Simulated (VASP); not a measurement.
Wanted: the native input for a VASP 6.6.1 run.

```yaml
Task: single point
Functional: PBE
Potentials_or_basis: VASP PAW PBE potentials, release 64 (Co)
Cutoff: 520 eV
k_mesh: 12 × 12 × 17
Occupations: fermi-dirac, width 0.1 eV
Spin: no spin polarisation
Dipole_correction: no
Further_INCAR_settings: ALGO = Normal; EDIFF = 1e-06; NBANDS = 20
```

The structure of Co lies in POSCAR:

```
Co
1.0
    3.9095844549      0.0000000000      0.0000000000
   -1.9547922275      3.3857994561      0.0000000000
    0.0000000000      0.0000000000      2.3964108189
Co
3
Direct
    0.0000000000      0.0000000000      0.0000000000
    0.3333333333      0.6666666667      0.5000000000
    0.6666666667      0.3333333333      0.5000000000
```

This isn't the form of Co at room conditions, which is hcp.

These files were run (other wordings do the same):

INCAR

```
PREC = Accurate ; ENCUT = 520
EDIFF = 1E-6 ; ISMEAR = -1
SIGMA = 0.1 ; LREAL = False
LASPH = True ; NELM = 100
ALGO = Normal ; ISIF = 2
LWAVE = False ; LCHARG = False
GGA = PE ; NBANDS = 20
```

KPOINTS

```
regular mesh
0
Gamma
  12 12 17
```

Potentials or basis: VASP PAW PBE potentials, release 64 (Co).

The run is started by

```console
$ cat potpaw_PBE.64/Co/POTCAR > POTCAR
$ mpirun -np 1 vasp_std > vasp.out
```

Results of the run:

The pressure is -0.6 GPa and the band gap on the k mesh is zero (an odd number of electrons rules out a gap without spin polarisation).

Caveat: the run has no spin polarisation.

Run time: 2.7 min on 1 thread of AMD EPYC 7R43 64-Core Processor (Zen 3), with other jobs on the host, peak memory 0.17 GiB.
